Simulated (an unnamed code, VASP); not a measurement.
# BaTiO3: VASP beside the unnamed code

```
CELL_PARAMETERS angstrom
3.95107 0.00000 0.00000
0.00000 3.95107 0.00000
0.00000 0.00000 3.95107
ATOMIC_POSITIONS crystal
Ba 0.00000 0.00000 0.00000
Ti 0.50000 0.50000 0.50000
O 0.00000 0.50000 0.50000
O 0.50000 0.00000 0.50000
O 0.50000 0.50000 0.00000
```

Alike in both runs: task single point; functional revPBE; k mesh 5 × 5 × 5; occupations gaussian, width 0.1922 eV; no spin polarisation.

```csv
,VASP,unnamed code
version,VASP 6.6.1,unnamed code
potentials or method,"VASP PAW PBE potentials, release 64 (Ba_sv, Ti_sv, O)",PAW plane waves
plane-wave cutoff (eV),600,420
valence electrons in the cell,40,40
```

```tsv
	VASP	unnamed code	unnamed code less VASP
gap on the k mesh at the Fermi level (eV)	1.95	1.98	+0.025
pressure (GPa)	14.5	12.7	-1.83
```

VASP's potentials were made for PBE, not for revPBE. The functional is the same, so the differences come from potentials, cutoffs and numerics.

Neither program's run includes spin-orbit coupling.
